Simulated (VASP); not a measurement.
Runs of VASP 6.6.1 on Li. The structure is that of space group Im-3m (No. 229), or close to it. The cells are those of the table. 

```csv
level,cell,k mesh,cutoff (eV),smearing,gap on the mesh (eV),pressure (GPa)
PBEsol,"a = 2.999 Å, angles 110.0, 110.0, 108.4°, 1 atom",11 × 11 × 11,750,fermi-dirac 0.05 eV,none,(a)
PBEsol,"a = 3.121 Å, angles 108.4, 108.4, 111.6°, 1 atom",11 × 11 × 11,750,fermi-dirac 0.05 eV,none,-1.7
r2SCAN,"a = 3.039 Å, angles 109.5°, 1 atom",11 × 11 × 11,830,gaussian 0.01 eV,none,-0.5
PBE,"a = 3.023, b = 3.045, c = 3.062 Å, angles 110.7, 108.2, 109.8°, 1 atom",8 × 8 × 8,750,methfessel-paxton 0.1 eV,none,-0.9
PBEsol,"a = 3.080 Å, angles 108.9, 108.9, 110.5°, 1 atom",11 × 11 × 11,750,fermi-dirac 0.05 eV,none,(b)
PBEsol,"a = 2.959 Å, angles 110.6, 110.6, 107.3°, 1 atom",11 × 11 × 11,750,fermi-dirac 0.05 eV,none,0.1
```

Alike in all rows: no spin polarisation.

Task: Estimate the missing entries.

Result: (a) -0.4; (b) -1.3.

Caveats: the PAW data sets were made with another functional, which shifts forces and pressure a little (at least some runs).

A gap of «none» marks levels without a gap at the run's occupations.

Wall time of the runs: PBEsol single point (4 runs), 17 to 19 s each on one MPI rank of AMD EPYC 7R13 (Zen 3); PBE single point, 34 s on one MPI rank of AMD EPYC 7R13 (Zen 3); r2SCAN single point, 73 s on one MPI rank of Intel Xeon Platinum 8375C (Ice Lake). This isn't a like-for-like benchmark. The hosts were shared, so the times are rough.
